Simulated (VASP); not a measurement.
# NaF (I-4m2) in VASP: settings compared

Aim: see how the results for NaF move with the level of theory and the settings. Levels: PBE, HSE06. Tasks: single point.

All numbers are computed with VASP 6.6.1; they aren't measurements. Logs are shortened: lines on timing, memory, paths and dates and some standing lists are left out, and cuts for length are marked.

### 1 The cell of the first run

The structure is tetragonal, space group I-4m2 (No. 119). The conventional cell has a = 3.472 Å, b = 3.472 Å, c = 5.312 Å, α = 90.00°, β = 90.00°, γ = 90.00°. Within 2.9 Å of Na (site symmetry -4m2) lie 4 F at 2.19 Å. Within 2.9 Å of F (site symmetry -4m2) lie 4 Na at 2.19 Å.

### 2 Single point, PBE (epitaxial xy strain -3.0%)

File INCAR:

```
SYSTEM = NaF
PREC = Accurate
ENCUT = 600
EDIFF = 1E-6
ISMEAR = 0
SIGMA = 0.01
LREAL = .FALSE.
LASPH = .TRUE.
NELM = 120
ALGO = Normal
ISIF = 2
LWAVE = .FALSE.
LCHARG = .TRUE.
GGA = PE
LELF = .TRUE.
LVHAR = .TRUE.
NBANDS = 14
GGA_COMPAT = .FALSE.
```

File KPOINTS:

```
regular mesh
0
G
  6 6 6
  0 0 0
```

File POSCAR:

```
NaF
1.0
    0.0000000000      2.4553235110      2.6561067367
    2.4553235110      0.0000000000      2.6561067367
    2.4553235110      2.4553235110      0.0000000000
Na F
1 1
Direct
    0.0000000000      0.0000000000      0.0000000000
    0.2500000000      0.2500000000      0.2500000000
```

Potentials or basis: VASP PAW PBE potentials, release 64 (Na_pv, F).

Command:

```console
cat potpaw_PBE.64/Na_pv/POTCAR potpaw_PBE.64/F/POTCAR > POTCAR
mpirun -np 1 vasp_std > vasp.out
```

OUTCAR:

```text
SYSTEM = NaF
   PREC = Accurate
   ENCUT = 600
   EDIFF = 1E-6
   ISMEAR = 0
   LREAL = .FALSE.
   LASPH = .TRUE.
   NELM = 120
   ISIF = 2
   GGA = PE

 ion  position               nearest neighbor table
   1  0.000  0.000  0.000-   2 2.19   2 2.19   2 2.19   2 2.19
   2  0.250  0.250  0.250-   1 2.19   1 2.19   1 2.19   1 2.19

  LATTYP: Found a body centered tetragonal cell.
 ALAT       =     3.4723518093
 C/A-ratio  =     1.5298603843

  Lattice vectors:

 A1 = (  -2.4553235110,   0.0000000000,   2.6561067367)
 A2 = (   2.4553235110,   0.0000000000,   2.6561067367)
 A3 = (   0.0000000000,   2.4553235110,  -2.6561067367)

Analysis of symmetry for initial positions (statically):
=====================================================================
 Subroutine PRICEL returns:
 Original cell was already a primitive cell.

 Routine SETGRP: Setting up the symmetry group for a
 body centered tetragonal supercell.

 Subroutine GETGRP returns: Found  8 space group operations
 (whereof  8 operations were pure point group operations)
 out of a pool of 16 trial point group operations.

The static configuration has the point symmetry D_2d.

Analysis of symmetry for dynamics (positions and initial velocities):
=====================================================================
 Subroutine PRICEL returns:
 Original cell was already a primitive cell.

 Routine SETGRP: Setting up the symmetry group for a
 body centered tetragonal supercell.

 Subroutine GETGRP returns: Found  8 space group operations
 (whereof  8 operations were pure point group operations)
 out of a pool of 16 trial point group operations.

The dynamic configuration has the point symmetry D_2d.

 Subroutine INISYM returns: Found  8 space group operations
 (whereof  8 operations are pure point group operations),
 and found     1 'primitive' translations

----------------------------------------------------------------------------------------

                                     Primitive cell

  volume of cell :      32.0253

  direct lattice vectors                    reciprocal lattice vectors
     0.000000000  2.455323511  2.656106737    -0.203639153  0.203639153  0.188245447
     2.455323511  0.000000000  2.656106737     0.203639153 -0.203639153  0.188245447
     2.455323511  2.455323511  0.000000000     0.203639153  0.203639153 -0.188245447

  length of vectors
     3.617114394  3.617114394  3.472351809     0.344055457  0.344055457  0.344055457

  position of ions in fractional coordinates (direct lattice)
     0.000000000  0.000000000  0.000000000
     0.250000000  0.250000000  0.250000000

  ion indices of the primitive-cell ions
   primitive index   ion index
                 1           1
                 2           2

----------------------------------------------------------------------------------------

 KPOINTS: regular mesh

Automatic generation of k-mesh.
 Grid dimensions read from file:
 generate k-points for:    6    6    6

 Generating k-lattice:

  Cartesian coordinates                     Fractional coordinates (reciprocal lattice)
    -0.033939859  0.033939859  0.031374241     0.166666667  0.000000000  0.000000000
     0.033939859 -0.033939859  0.031374241     0.000000000  0.166666667  0.000000000
     0.033939859  0.033939859 -0.031374241    -0.000000000 -0.000000000  0.166666667

  Length of vectors
     0.057342576  0.057342576  0.057342576

  Shift w.r.t. Gamma in fractional coordinates (k-lattice)
     0.000000000  0.000000000  0.000000000

 Subroutine IBZKPT returns following result:
 ===========================================

 Found     30 irreducible k-points:

 Following reciprocal coordinates:
            Coordinates               Weight
  0.000000  0.000000  0.000000      1.000000
  0.166667  0.000000  0.000000      8.000000
  0.333333  0.000000  0.000000      8.000000
  0.500000  0.000000  0.000000      4.000000
  0.166667  0.166667  0.000000      2.000000
  0.333333  0.166667  0.000000      8.000000
[... 16 lines left out ...]
  0.333333  0.000000  0.333333      4.000000
  0.500000  0.000000  0.333333     16.000000
 [... further k-points ...]
   k-points           NKPTS =     30   k-points in BZ     NKDIM =     30   number of bands    NBANDS=     14
   number of dos      NEDOS =    301   number of ions     NIONS =      2
   total plane-waves  NPLWV =  25200
   dimension x,y,z NGX =    30 NGY =   30 NGZ =   28
   dimension x,y,z NGXF=    60 NGYF=   60 NGZF=   56
   ions per type =               1   1
   NGX,Y,Z   is equivalent  to a cutoff of  13.79, 13.79, 13.41 a.u.
   NGXF,Y,Z  is equivalent  to a cutoff of  27.58, 27.58, 26.81 a.u.
 SYSTEM =  NaF
   PREC   = accura    normal or accurate (medium, high low for compatibility)
   ISTART =      0    job   : 0-new  1-cont  2-samecut
   ICHARG =      2    charge: 1-file 2-atom 10-const
   ISPIN  =      1    spin polarized calculation?
   LNONCOLLINEAR =      F non collinear calculations
   LSORBIT =      F    spin-orbit coupling
   LASPH  =      T    aspherical Exc in radial PAW
   ENCUT  =  600.0 eV  44.10 Ry    6.64 a.u.   7.22  7.22  6.94*2*pi/ulx,y,z
   NELM   =    120;   NELMIN=  2; NELMDL= -5     # of ELM steps
   EDIFF  = 0.1E-05   stopping-criterion for ELM
   LREAL  =      F    real-space projection
   EDIFFG = 0.1E-04   stopping-criterion for IOM
   NSW    =      0    number of steps for IOM
   IBRION =     -1    ionic relax: 0-MD 1-quasi-New 2-CG
   NFREE  =      0    steps in history (QN), initial steepest desc. (CG)
   ISIF   =      2    stress and relaxation
   ISYM   =      2    0-nonsym 1-usesym 2-fastsym
   POTIM  = 0.5000    time-step for ionic-motion
   TEBEG  =    0.0;   TEEND  =   0.0 temperature during run
   PSTRESS=    0.0 pullay stress
   NELECT =      14.0000    total number of electrons
   NUPDOWN=      -1.0000    fix difference up-down
   EMIN   =  10.00;   EMAX   =-10.00  energy-range for DOS
   EFERMI =   0.00;   METHOD = LEGACY
   ISMEAR =     0;   SIGMA  =   0.01  broadening in eV -4-tet -1-fermi 0-gaus
   EFERMI_NEDOS =   21; number of points for ismear=-14 and -15
   IALGO  =     38    algorithm
   IMIX   =      4    mixing-type and parameters
     AMIX     =   0.40;   BMIX     =  1.00
     AMIX_MAG =   1.60;   BMIX_MAG =  1.00
  volume/ion in A,a.u.               =      16.01       108.06
  Fermi-wavevector in a.u.,A,eV,Ry     =   1.242472  2.347931 21.003804  1.543736
  Thomas-Fermi vector in A             =   2.376825
   LORBIT       =      0    0 simple, 1 ext, 2 COOP (PROOUT), +10 PAW based schemes
   GGA     = PE    functional components
   LHFCALC =     F    Hartree Fock is set to
   AEXX    =    0.0000 exact exchange contribution
   IVDW    =     0    specifies the selected vdW correction
   LEPSILON=     F    determine dielectric tensor
   LRPA    =     F    only Hartree local field effects (RPA)
 non-spin polarized calculation
 Gauss-broadening in eV      SIGMA  =   0.01
  energy-cutoff  :      600.00
  volume of cell :       32.03
 maximum number of plane-waves:      1086
 NGX is ok and might be reduce to    30

 number of electron      13.9999993 magnetization

 Free energy of the ion-electron system (eV)
  ---------------------------------------------------
  ext. energy  EPLUGINS =         0.00000000
  ---------------------------------------------------
  free energy    TOTEN  =        -8.37809968 eV

  energy without entropy =       -8.37809968  energy(sigma->0) =       -8.37809968

 E-fermi :  -3.2560     XC(G=0):  -7.7899

 val. band max:       -3.3137708005   @ k =  -0.1667   0.1667   0.0000
 cond. band min:       2.2943332680   @ k =   0.0000   0.0000   0.0000
 fundamental gap:      5.6081040685
 Fermi energy:        -3.2559980850

 k-point     1 :       0.0000    0.0000    0.0000
  band No.  band energies     occupation
      1     -22.1791      2.00000
      2     -22.1791      2.00000
      3     -22.1652      2.00000
      4     -22.1068      2.00000
      5      -3.3905      2.00000
      6      -3.3275      2.00000
      7      -3.3275      2.00000
      8       2.2943      0.00000
      9      16.0264      0.00000
     10      16.1822      0.00000
     11      16.1822      0.00000
     12      16.9265      0.00000
     13      17.2125      0.00000
     14      18.1124      0.00000

 k-point     2 :       0.1667    0.0000    0.0000
  band No.  band energies     occupation
      1     -22.4778      2.00000
      2     -22.1812      2.00000
      3     -22.1743      2.00000
      4     -21.7874      2.00000
      5      -3.6206      2.00000
      6      -3.3884      2.00000
      7      -3.3275      2.00000
      8       3.0316      0.00000
      9      13.2860      0.00000
     10      15.0250      0.00000
     11      15.7794      0.00000
     12      16.8051      0.00000
     13      17.8069      0.00000
     14      17.8121      0.00000

 k-point     3 :       0.3333    0.0000    0.0000
  band No.  band energies     occupation
      1     -22.7100      2.00000
      2     -22.1855      2.00000
      3     -22.1826      2.00000
      4     -21.5252      2.00000
      5      -4.0427      2.00000
      6      -3.4290      2.00000
      7      -3.3281      2.00000
      8       4.7839      0.00000
      9      10.0098      0.00000
     10      13.8530      0.00000
     11      14.8840      0.00000
     12      16.8366      0.00000
     13      18.1113      0.00000
     14      18.4527      0.00000
[... 324 lines left out ...]
 k-point    23 :       0.3333    0.0000    0.3333
  band No.  band energies     occupation
      1     -22.7663      2.00000
      2     -22.2103      2.00000
      3     -22.1850      2.00000
      4     -21.4355      2.00000
      5      -4.0001      2.00000
      6      -3.5141      2.00000
      7      -3.4918      2.00000
      8       5.3956      0.00000
      9      10.4554      0.00000
     10      13.4631      0.00000
     11      13.5352      0.00000
     12      14.1350      0.00000
     13      17.4886      0.00000
     14      20.8962      0.00000

 k-point    24 :       0.5000    0.0000    0.3333
  band No.  band energies     occupation
      1     -22.8316      2.00000
      2     -22.2204      2.00000
      3     -22.1935      2.00000
      4     -21.3439      2.00000
      5      -4.0370      2.00000
      6      -3.6174      2.00000
      7      -3.5168      2.00000
      8       6.6176      0.00000
      9       9.2317      0.00000
     10      11.6582      0.00000
     11      13.6664      0.00000
     12      14.7496      0.00000
     13      18.1211      0.00000
     14      21.2006      0.00000

 [... further k-points ...]
[... 5 lines left out ...]
  --------------------------------------------------------------------------------------
  -------------------------------------------------------------------------------------
  Total        0.4758719      0.4758719      0.4024761      0.0000000     -0.0000000      0.0000000
  in kB       23.8071638     23.8071638     20.1352836      0.0000000     -0.0000000      0.0000000
  external PRESSURE =      22.5832038 kB  Pullay stress =       0.0000000 kB

 VOLUME and BASIS-vectors are now :
 -----------------------------------------------------------------------------
  energy-cutoff  :      600.00
  volume of cell :       32.03
      direct lattice vectors                 reciprocal lattice vectors
     0.000000000  2.455323511  2.656106737    -0.203639153  0.203639153  0.188245447
     2.455323511  0.000000000  2.656106737     0.203639153 -0.203639153  0.188245447
     2.455323511  2.455323511  0.000000000     0.203639153  0.203639153 -0.188245447

 POSITION                                       TOTAL-FORCE (eV/Angst)
 -----------------------------------------------------------------------------------
      0.00000      0.00000      0.00000         0.000000      0.000000      0.000000
      1.22766      1.22766      1.32805        -0.000000     -0.000000      0.000000
 -----------------------------------------------------------------------------------
    total drift:                                0.000002      0.000002      0.000007

  FREE ENERGIE OF THE ION-ELECTRON SYSTEM (eV)
  ---------------------------------------------------
  free  energy   TOTEN  =        -8.3780996839 eV

  energy  without entropy=       -8.3780996839  energy(sigma->0) =       -8.37809968
```

Run time: 30 s. Hardware: 1 thread of Intel Xeon 8259CL, shared host; peak memory 0.16 GiB.

What came out:

```yaml
Free_energy: -8.3781 eV
Pressure: 2.3 GPa
Band_gap_on_the_k_mesh: 5.61 eV (least direct gap 5.62 eV)
```

Stress tensor (GPa, compression positive):
```
2.38 0.00 0.00
0.00 2.38 0.00
0.00 0.00 2.01
```

Caveat: the cell differs from its parent crystal (epitaxial xy strain -3.0%); the structure was generated, so it needn't be the stable form of NaF.

### 3 Single point, PBE (uniaxial x strain -4.0%)

File INCAR:

```
SYSTEM = NaF
PREC = Accurate
ENCUT = 600
EDIFF = 1E-6
ISMEAR = 0
SIGMA = 0.01
LREAL = .False.
LASPH = .True.
NELM = 120
ALGO = Normal
ISIF = 2
LWAVE = .False.
LCHARG = .True.
GGA = PE
LELF = .True.
LVHAR = .True.
NBANDS = 14
GGA_COMPAT = .False.
```

File KPOINTS:

```
Automatic mesh
0
Gamma
  6 6 6
  0 0 0
```

File POSCAR:

```
NaF
1.0
    0.0000000000      2.5312613515      2.5312613515
    2.4300108974      0.0000000000      2.5312613515
    2.4300108974      2.5312613515      0.0000000000
Na F
1 1
Direct
    0.0000000000      0.0000000000      0.0000000000
    0.2500000000      0.2500000000      0.2500000000
```

Potentials or basis: VASP PAW PBE potentials, release 64 (Na_pv, F).

Command:

```console
cat potpaw_PBE.64/Na_pv/POTCAR potpaw_PBE.64/F/POTCAR > POTCAR
mpirun -np 1 vasp_std > vasp.out
```

OUTCAR:

```text
SYSTEM = NaF
   PREC = Accurate
   ENCUT = 600
   EDIFF = 1E-6
   ISMEAR = 0
   LREAL = .False.
   LASPH = .True.
   NELM = 120
   ISIF = 2
   GGA = PE

 ion  position               nearest neighbor table
   1  0.000  0.000  0.000-   2 2.16   2 2.16   2 2.16   2 2.16
   2  0.250  0.250  0.250-   1 2.16   1 2.16   1 2.16   1 2.16

  LATTYP: Found a body centered tetragonal cell.
 ALAT       =     3.5797441332
 C/A-ratio  =     1.3576450199

  Lattice vectors:

 A1 = (  -2.4300108974,   0.0000000000,  -2.5312613515)
 A2 = (  -2.4300108974,   0.0000000000,   2.5312613515)
 A3 = (   2.4300108974,   2.5312613515,   0.0000000000)

Analysis of symmetry for initial positions (statically):
=====================================================================
 Subroutine PRICEL returns:
 Original cell was already a primitive cell.

 Routine SETGRP: Setting up the symmetry group for a
 body centered tetragonal supercell.

 Subroutine GETGRP returns: Found  8 space group operations
 (whereof  8 operations were pure point group operations)
 out of a pool of 16 trial point group operations.

The static configuration has the point symmetry D_2d.

[... 175 lines left out ...]
      6      -3.2825      2.00000
      7      -3.2597      2.00000
      8       2.4742      0.00000
      9      16.4457      0.00000
     10      16.4457      0.00000
     11      16.5481      0.00000
     12      17.8766      0.00000
     13      17.8766      0.00000
     14      18.4478      0.00000
[... 377 lines left out ...]
      1     -22.7695      2.00000
      2     -22.0371      2.00000
      3     -22.0161      2.00000
      4     -21.1469      2.00000
      5      -3.9007      2.00000
      6      -3.6627      2.00000
      7      -3.3907      2.00000
      8       7.3280      0.00000
      9       8.8741      0.00000
     10      11.3393      0.00000
     11      13.3720      0.00000
     12      18.3057      0.00000
     13      19.3650      0.00000
     14      21.7577      0.00000

 [... further k-points ...]

------------------------ aborting loop because EDIFF is reached ----------------------------------------

  FORCE on cell =-STRESS in cart. coord.  units (eV):
  Direction    XX          YY          ZZ          XY          YZ          ZX
  --------------------------------------------------------------------------------------
  -------------------------------------------------------------------------------------
  Total        0.6992327      0.7199718      0.7199718     -0.0000000      0.0000000     -0.0000000
  in kB       35.9765991     37.0436563     37.0436563     -0.0000000      0.0000000     -0.0000000
  external PRESSURE =      36.6879705 kB  Pullay stress =       0.0000000 kB

 VOLUME and BASIS-vectors are now :
 -----------------------------------------------------------------------------
  energy-cutoff  :      600.00
  volume of cell :       31.14
      direct lattice vectors                 reciprocal lattice vectors
     0.000000000  2.531261351  2.531261351    -0.205760394  0.197529978  0.197529978
     2.430010897  0.000000000  2.531261351     0.205760394 -0.197529978  0.197529978
     2.430010897  2.531261351  0.000000000     0.205760394  0.197529978 -0.197529978

 POSITION                                       TOTAL-FORCE (eV/Angst)
 -----------------------------------------------------------------------------------
      0.00000      0.00000      0.00000        -0.000000      0.000000     -0.000000
      1.21501      1.26563      1.26563         0.000000      0.000000      0.000000
 -----------------------------------------------------------------------------------
    total drift:                                0.000003      0.000004      0.000004

  FREE ENERGIE OF THE ION-ELECTRON SYSTEM (eV)
  ---------------------------------------------------
  free  energy   TOTEN  =        -8.3612196414 eV

  energy  without entropy=       -8.3612196414  energy(sigma->0) =       -8.36121964
```

stdout:

```text
POSCAR found type information on POSCAR NaF
 POSCAR found :  2 types and       2 ions
 scaLAPACK will be used
 LDA part: xc-table for (Slater+PW92), standard interpolation
 POSCAR, INCAR and KPOINTS ok, starting setup
 FFT: planning ... GRIDC
 FFT: planning ... GRID_SOFT
 FFT: planning ... GRID
 WAVECAR not read
 entering main loop
```

Run time: 29 s. Hardware: 1 thread of Intel Xeon 8259CL, shared host; peak memory 0.15 GiB.

What came out:

* Free energy: -8.3612 eV
* Pressure: 3.7 GPa
* Band gap on the k mesh: 5.73 eV

Caveat: the cell differs from its parent crystal (uniaxial x strain -4.0%); the cell stands under pressure; the structure was generated, so it needn't be the stable form of NaF.

[end of part 1 of 2]
